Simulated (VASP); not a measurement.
# MgB2 (P6/mmm) in VASP: relaxation of shape and atoms at fixed volume with PBE+D3(BJ)

Aim: the relaxation of shape and atoms at fixed volume of MgB2 with PBE+D3(BJ).

Program: VASP 6.6.1. These are calculated values, not measurements. Logs are shortened: lines on timing, memory, paths and dates and some standing lists are left out, and cuts for length are marked.

### Step 1. The cell of the first run

Symmetry: P6/mmm, No. 191, hexagonal system. Conventional cell: a = 3.049 Å, b = 3.049 Å, c = 3.466 Å, α = 90.00°, β = 90.00°, γ = 120.00°. Within 3.3 Å of Mg (site symmetry 6/mmm) lie 12 B at 2.47 Å and 6 Mg at 3.05 Å. B (site symmetry -6m2) has 3 B at 1.76 Å within 2.3 Å.

### Step 2. Relaxation of shape and atoms at fixed volume, PBE+D3(BJ) (9.30 Å³/atom)

The input, INCAR:

```
SYSTEM = MgB2
PREC = Accurate
ENCUT = 600
EDIFF = 1E-7
ISMEAR = 0
SIGMA = 0.05
LREAL = .FALSE.
LASPH = .TRUE.
NELM = 120
ALGO = Normal
ISIF = 4
LWAVE = .FALSE.
LCHARG = .FALSE.
GGA = PE
IVDW = 12
IBRION = 2
NSW = 60
EDIFFG = -0.04
GGA_COMPAT = .FALSE.
NELMIN = 4
```

The input, KPOINTS:

```
Automatic mesh
0
G
  8 8 6
  0 0 0
```

The input, POSCAR:

```
MgB2
1.0
    3.0489879090      0.0000000000      0.0000000000
   -1.5244939545      2.6405009850      0.0000000000
    0.0000000000      0.0000000000      3.4657164648
Mg B
1 2
Direct
    0.0000000000      0.0000000000      0.0000000000
    0.3333333333      0.6666666667      0.5000000000
    0.6666666667      0.3333333333      0.5000000000
```

Potentials or basis: VASP PAW PBE potentials, release 64 (Mg, B).

Launch:

```console
$ cat potpaw_PBE.64/Mg/POTCAR potpaw_PBE.64/B/POTCAR > POTCAR
$ mpirun -np 1 vasp_std > vasp.out
```

OUTCAR:

```text
SYSTEM = MgB2
   PREC = Accurate
   ENCUT = 600
   EDIFF = 1E-7
   ISMEAR = 0
   LREAL = .FALSE.
   LASPH = .TRUE.
   NELM = 120
   ISIF = 4
   GGA = PE
   IVDW = 12
   IBRION = 2
   NSW = 60
   EDIFFG = -0.04
   NELMIN = 4
 IVDW          = 12

 ion  position               nearest neighbor table
   1  0.000  0.000  0.000-   2 2.47   3 2.47   2 2.47   3 2.47   2 2.47   2 2.47   3 2.47   3 2.47
                             3 2.47   3 2.47   2 2.47   2 2.47
   2  0.333  0.667  0.500-   3 1.76   3 1.76   3 1.76   1 2.47   1 2.47   1 2.47   1 2.47   1 2.47
                             1 2.47
   3  0.667  0.333  0.500-   2 1.76   2 1.76   2 1.76   1 2.47   1 2.47   1 2.47   1 2.47   1 2.47
                             1 2.47

  LATTYP: Found a hexagonal cell.
 ALAT       =     3.0489879090
 C/A-ratio  =     1.1366776676

  Lattice vectors:

 A1 = (   3.0489879090,   0.0000000000,   0.0000000000)
 A2 = (  -1.5244939545,   2.6405009850,   0.0000000000)
 A3 = (   0.0000000000,   0.0000000000,   3.4657164648)

Analysis of symmetry for initial positions (statically):
=====================================================================
 Subroutine PRICEL returns:
 Original cell was already a primitive cell.

 Routine SETGRP: Setting up the symmetry group for a
 hexagonal supercell.

 Subroutine GETGRP returns: Found 24 space group operations
 (whereof 24 operations were pure point group operations)
 out of a pool of 24 trial point group operations.

The static configuration has the point symmetry D_6h.

Analysis of symmetry for dynamics (positions and initial velocities):
=====================================================================
 Subroutine PRICEL returns:
 Original cell was already a primitive cell.

 Routine SETGRP: Setting up the symmetry group for a
 hexagonal supercell.

 Subroutine GETGRP returns: Found 24 space group operations
 (whereof 24 operations were pure point group operations)
 out of a pool of 24 trial point group operations.

The dynamic configuration has the point symmetry D_6h.

 Subroutine INISYM returns: Found 24 space group operations
 (whereof 24 operations are pure point group operations),
 and found     1 'primitive' translations

----------------------------------------------------------------------------------------

                                     Primitive cell

  volume of cell :      27.9020

  direct lattice vectors                    reciprocal lattice vectors
     3.048987909  0.000000000  0.000000000     0.327977686  0.189358005  0.000000000
    -1.524493955  2.640500985  0.000000000     0.000000000  0.378716011  0.000000000
     0.000000000  0.000000000  3.465716465     0.000000000  0.000000000  0.288540626

  length of vectors
     3.048987909  3.048987909  3.465716465     0.378716011  0.378716011  0.288540626

  position of ions in fractional coordinates (direct lattice)
     0.000000000  0.000000000  0.000000000
     0.333333333  0.666666667  0.500000000
     0.666666667  0.333333333  0.500000000

  ion indices of the primitive-cell ions
   primitive index   ion index
                 1           1
                 2           2
                 3           3

----------------------------------------------------------------------------------------

 KPOINTS: Automatic mesh

Automatic generation of k-mesh.
 Grid dimensions read from file:
 generate k-points for:    8    8    6

 Generating k-lattice:

  Cartesian coordinates                     Fractional coordinates (reciprocal lattice)
     0.040997211  0.023669751  0.000000000     0.125000000  0.000000000  0.000000000
     0.000000000  0.047339501  0.000000000     0.000000000  0.125000000  0.000000000
     0.000000000  0.000000000  0.048090104     0.000000000  0.000000000  0.166666667

  Length of vectors
     0.047339501  0.047339501  0.048090104

  Shift w.r.t. Gamma in fractional coordinates (k-lattice)
     0.000000000  0.000000000  0.000000000

 Subroutine IBZKPT returns following result:
 ===========================================

 Found     40 irreducible k-points:

 Following reciprocal coordinates:
            Coordinates               Weight
  0.000000  0.000000  0.000000      1.000000
  0.125000  0.000000  0.000000      6.000000
  0.250000  0.000000  0.000000      6.000000
  0.375000  0.000000  0.000000      6.000000
  0.500000  0.000000  0.000000      3.000000
  0.125000  0.125000  0.000000      6.000000
[... 16 lines left out ...]
  0.250000  0.000000  0.333333     12.000000
  0.375000  0.000000  0.333333     12.000000
 [... further k-points ...]
   k-points           NKPTS =     40   k-points in BZ     NKDIM =     40   number of bands    NBANDS=      8
   number of dos      NEDOS =    301   number of ions     NIONS =      3
   total plane-waves  NPLWV =  16128
   dimension x,y,z NGX =    24 NGY =   24 NGZ =   28
   dimension x,y,z NGXF=    48 NGYF=   48 NGZF=   56
   ions per type =               1   2
   NGX,Y,Z   is equivalent  to a cutoff of  13.09, 13.09, 13.43 a.u.
   NGXF,Y,Z  is equivalent  to a cutoff of  26.17, 26.17, 26.86 a.u.
 SYSTEM =  MgB2
   PREC   = accura    normal or accurate (medium, high low for compatibility)
   ISTART =      0    job   : 0-new  1-cont  2-samecut
   ICHARG =      2    charge: 1-file 2-atom 10-const
   ISPIN  =      1    spin polarized calculation?
   LNONCOLLINEAR =      F non collinear calculations
   LSORBIT =      F    spin-orbit coupling
   LASPH  =      T    aspherical Exc in radial PAW
   ENCUT  =  600.0 eV  44.10 Ry    6.64 a.u.   6.09  6.09  6.92*2*pi/ulx,y,z
   NELM   =    120;   NELMIN=  4; NELMDL= -5     # of ELM steps
   EDIFF  = 0.1E-06   stopping-criterion for ELM
   LREAL  =      F    real-space projection
   EDIFFG = -.4E-01   stopping-criterion for IOM
   NSW    =     60    number of steps for IOM
   IBRION =      2    ionic relax: 0-MD 1-quasi-New 2-CG
   NFREE  =      1    steps in history (QN), initial steepest desc. (CG)
   ISIF   =      4    stress and relaxation
   ISYM   =      2    0-nonsym 1-usesym 2-fastsym
   POTIM  = 0.5000    time-step for ionic-motion
   TEBEG  =    0.0;   TEEND  =   0.0 temperature during run
   PSTRESS=    0.0 pullay stress
   NELECT =       8.0000    total number of electrons
   NUPDOWN=      -1.0000    fix difference up-down
   EMIN   =  10.00;   EMAX   =-10.00  energy-range for DOS
   EFERMI =   0.00;   METHOD = LEGACY
   ISMEAR =     0;   SIGMA  =   0.05  broadening in eV -4-tet -1-fermi 0-gaus
   EFERMI_NEDOS =   21; number of points for ismear=-14 and -15
   IALGO  =     38    algorithm
   IMIX   =      4    mixing-type and parameters
     AMIX     =   0.40;   BMIX     =  1.00
     AMIX_MAG =   1.60;   BMIX_MAG =  1.00
  volume/ion in A,a.u.               =       9.30        62.76
  Fermi-wavevector in a.u.,A,eV,Ry     =   1.079510  2.039977 15.855424  1.165341
  Thomas-Fermi vector in A             =   2.215476
   LORBIT       =      0    0 simple, 1 ext, 2 COOP (PROOUT), +10 PAW based schemes
   GGA     = PE    functional components
   LHFCALC =     F    Hartree Fock is set to
   AEXX    =    0.0000 exact exchange contribution
   IVDW    =    12    specifies the selected vdW correction
   LEPSILON=     F    determine dielectric tensor
   LRPA    =     F    only Hartree local field effects (RPA)
 conjugate gradient relaxation of ions
 non-spin polarized calculation
 Gauss-broadening in eV      SIGMA  =   0.05
  energy-cutoff  :      600.00
  volume of cell :       27.90
 maximum number of plane-waves:       948
   NGX = 13   NGY = 13   NGZ = 13

--------------------------------------- Ionic step        1  -------------------------------------------

 number of electron       8.0000000 magnetization

 Free energy of the ion-electron system (eV)
  ---------------------------------------------------
  ext. energy  EPLUGINS =         0.00000000
  ---------------------------------------------------
  free energy    TOTEN  =       -15.30135316 eV

  energy without entropy =      -15.29875597  energy(sigma->0) =      -15.30005457

------------------------ aborting loop because EDIFF is reached ----------------------------------------

 Edisp (eV)   -0.88201

 E8    (eV) :    -0.3412

  FORCE on cell =-STRESS in cart. coord.  units (eV):
  Direction    XX          YY          ZZ          XY          YZ          ZX
  --------------------------------------------------------------------------------------
  -------------------------------------------------------------------------------------
  Total       0.12546     0.12546    -0.33625     0.00000    -0.00000     0.00000
  in kB       7.20399     7.20399   -19.30805     0.00000    -0.00000     0.00000
  external pressure =       -1.63 kB  Pullay stress =        0.00 kB

 VOLUME and BASIS-vectors are now :
 -----------------------------------------------------------------------------
  energy-cutoff  :      600.00
  volume of cell :       27.90
      direct lattice vectors                 reciprocal lattice vectors
     3.048987909  0.000000000  0.000000000     0.327977686  0.189358005  0.000000000
    -1.524493955  2.640500985  0.000000000     0.000000000  0.378716011  0.000000000
     0.000000000  0.000000000  3.465716465     0.000000000  0.000000000  0.288540626

 POSITION                                       TOTAL-FORCE (eV/Angst)
 -----------------------------------------------------------------------------------
      0.00000      0.00000      0.00000        -0.000000     -0.000000      0.000000
     -0.00000      1.76033      1.73286        -0.000000      0.000000      0.000000
      1.52449      0.88017      1.73286         0.000000     -0.000000     -0.000000
 -----------------------------------------------------------------------------------
    total drift:                                0.000000     -0.000000      0.000000

  FREE ENERGIE OF THE ION-ELECTRON SYSTEM (eV)
  ---------------------------------------------------
  free  energy   TOTEN  =       -16.1833616797 eV

  energy  without entropy=      -16.1807644869  energy(sigma->0) =      -16.18206308

--------------------------------------- Ionic step        2  -------------------------------------------

 number of electron       8.0000000 magnetization

 Free energy of the ion-electron system (eV)
  ---------------------------------------------------
  ext. energy  EPLUGINS =         0.00000000
  ---------------------------------------------------
  free energy    TOTEN  =       -15.30266416 eV

  energy without entropy =      -15.30030465  energy(sigma->0) =      -15.30148441

 E-fermi :   5.5575     XC(G=0): -11.0732

 val. band max:        5.4087398056   @ k =   0.3750   0.2500   0.1667
 cond. band min:       5.5619242369   @ k =   0.1250   0.0000   0.3333
 fundamental gap:      0.1531844314
 Fermi energy:         5.5575230440

 k-point     1 :       0.0000    0.0000    0.0000
  band No.  band energies     occupation
      1      -7.1042      2.00000
      2       2.6574      2.00000
      3       5.8696      0.00000
      4       5.8696      0.00000
      5       7.4979      0.00000
      6      11.8908      0.00000
      7      11.8908      0.00000
      8      13.8518      0.00000

 k-point     2 :       0.1250    0.0000    0.0000
  band No.  band energies     occupation
      1      -6.8287      2.00000
      2       2.9239      2.00000
      3       4.5848      2.00000
      4       5.2784      2.00000
      5       7.7325      0.00000
      6      11.6895      0.00000
      7      13.0412      0.00000
      8      14.4346      0.00000
[... 221 lines left out ...]
 k-point    23 :       0.2500    0.0000    0.3333
  band No.  band energies     occupation
      1      -5.1728      2.00000
      2       0.1537      2.00000
      3       2.5695      2.00000
      4       4.5252      2.00000
      5       9.3690      0.00000
      6      11.5687      0.00000
      7      14.5393      0.00000
      8      15.9439      0.00000

 k-point    24 :       0.3750    0.0000    0.3333
  band No.  band energies     occupation
      1      -3.8999      2.00000
      2       0.0925      2.00000
      3       1.5453      2.00000
      4       3.7749      2.00000
      5       6.6613      0.00000
      6      11.1160      0.00000
      7      15.2690      0.00000
      8      15.5287      0.00000

 [... further k-points ...]

------------------------ aborting loop because EDIFF is reached ----------------------------------------

 Edisp (eV)   -0.88201

 E8    (eV) :    -0.3412

  FORCE on cell =-STRESS in cart. coord.  units (eV):
  Direction    XX          YY          ZZ          XY          YZ          ZX
  --------------------------------------------------------------------------------------
  -------------------------------------------------------------------------------------
  Total      -0.07000    -0.07000    -0.11546     0.00000    -0.00000     0.00000
  in kB      -4.01943    -4.01943    -6.63014     0.00000    -0.00000     0.00000
  external pressure =       -4.89 kB  Pullay stress =        0.00 kB

 VOLUME and BASIS-vectors are now :
 -----------------------------------------------------------------------------
  energy-cutoff  :      600.00
  volume of cell :       27.90
      direct lattice vectors                 reciprocal lattice vectors
     3.056552579  0.000000000  0.000000000     0.327165974  0.188889363  0.000000000
    -1.528276289  2.647052181 -0.000000000    -0.000000000  0.377778726  0.000000000
    -0.000000000 -0.000000000  3.448583072    -0.000000000  0.000000000  0.289974166

 POSITION                                       TOTAL-FORCE (eV/Angst)
 -----------------------------------------------------------------------------------
      1.52828      2.64705     -0.00000        -0.000000     -0.000000      0.000000
     -0.00000      1.76470      1.72429         0.000000     -0.000000     -0.000000
      1.52828      0.88235      1.72429        -0.000000      0.000000      0.000000
 -----------------------------------------------------------------------------------
    total drift:                               -0.000000      0.000000      0.000000

  FREE ENERGIE OF THE ION-ELECTRON SYSTEM (eV)
  ---------------------------------------------------
  free  energy   TOTEN  =       -16.1846752596 eV

  energy  without entropy=      -16.1823157499  energy(sigma->0) =      -16.18349550

 reached required accuracy - stopping structural energy minimisation
```

Run time: 13 s. Hardware: 1 thread of Intel Xeon 8481C, shared host; peak memory 0.16 GiB.

Results:

```yaml
Free_energy: -16.1847 eV
Energy_gained_by_relaxing: 0.4 meV/atom
Ionic_steps: 2
Pressure_after_relaxing: -0.5 GPa
Band_gap_on_the_k_mesh: zero (bands 4 and 5 overlap by 2.71 eV)
Dispersion_energy_per_atom: -0.294 eV
```

Stress tensor (GPa, compression positive):
```
-0.40  0.00  0.00
 0.00 -0.40  0.00
 0.00  0.00 -0.66
```

The path:
```csv
step,energy change (eV),largest force (eV/Å),pressure (GPa),volume (Å³)
1,0.0000,0.0000,-0.16,27.90
2,-0.0013,0.0000,-0.49,27.90
```

Final structure:
```
CELL_PARAMETERS angstrom
3.05655 0.00000 0.00000
-1.52828 2.64705 0.00000
0.00000 0.00000 3.44858
ATOMIC_POSITIONS crystal
Mg 0.00000 0.00000 0.00000
B 0.33333 0.66667 0.50000
B 0.66667 0.33333 0.50000
```

The gap in the log of VASP goes by the Fermi energy; the results here count the filled bands.